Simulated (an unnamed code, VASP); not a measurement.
**Re3Bi in VASP and in the unnamed code**

```
Re Bi
1.0
     4.09750    0.00000    0.00000
     0.00000    4.09750    0.00000
     0.00000    0.00000    4.09750
Re Bi
3 1
Direct
  0.00000 0.50000 0.50000
  0.50000 0.00000 0.50000
  0.50000 0.50000 0.00000
  0.00000 0.00000 0.00000
```

Alike in both runs: functional PBE; k mesh 12 × 12 × 12; occupations gaussian, width 0.1 eV; no spin polarisation.

The unnamed code relaxed the structure, and its values are those at the end. VASP's run is a single point on that final structure, the one shown.

|  | VASP | unnamed code |
| --- | --- | --- |
| version | VASP 6.6.1 | unnamed code |
| potentials or method | VASP PAW PBE potentials, release 64 (Re, Bi_d) | scalar-relativistic, plane waves, PAW |
| plane-wave cutoff (eV) | 520 | 420 |
| valence electrons in the cell | 36 | 60 |

```tsv
	VASP	unnamed code	unnamed code less VASP
gap on the k mesh at the Fermi level (eV)	none	none	-
pressure (GPa)	0.1	0.0	-0.08
```

A gap of «none» marks a metal or a gap that the smearing closes. VASP's potentials hold 36 valence electrons a cell and the unnamed code's 60, so a difference there can come from the potentials and not from the codes.

Neither program's run includes spin-orbit coupling.

Time and hardware:

- unnamed code: 40 s of wall time on 1 thread of an Arm Neoverse V2, started by `dft run input.yaml --threads 1 --pin off --max-ram 2560MiB --backend cpu --events-out ev --progress --plain --runs-dir out`.

Each run was timed once on a shared host, so it is rough. The unnamed code's time covers its whole relaxation, of 4 steps. The unnamed code was a development build.
